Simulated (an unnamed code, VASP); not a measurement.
One calculation of SnTeS, two programs

```
Sn S Te
1.0
     3.89703    0.00000    0.00000
    -1.94851    3.37492    0.00000
     0.00000    0.00000   30.14874
Sn S Te
1 1 1
Direct
  0.00000 0.00000 0.30311
  0.33333 0.66667 0.34963
  0.66667 0.33333 0.24281
```

Alike in both runs: task single point; functional PBE; k mesh 12 × 12 × 1; occupations fermi-dirac, width 0.02 eV; no spin polarisation.

|  | VASP | unnamed code |
| --- | --- | --- |
| version | VASP 6.6.1 | unnamed code |
| potentials or method | VASP PAW PBE potentials, release 64 (Sn_d, S, Te) | plane waves, PAW |
| plane-wave cutoff (eV) | 520 | 420 |
| valence electrons in the cell | 26 | 36 |

```csv
,VASP,unnamed code,unnamed code less VASP
rms of the force components (eV/Å),0.192,0.186,-0.0061
```

Atom by atom the forces differ by 0.007 eV/Å (rms over components). VASP's potentials hold 26 valence electrons a cell and the unnamed code's 36, so a difference there can come from the potentials and not from the codes.

Neither program's run includes spin-orbit coupling.
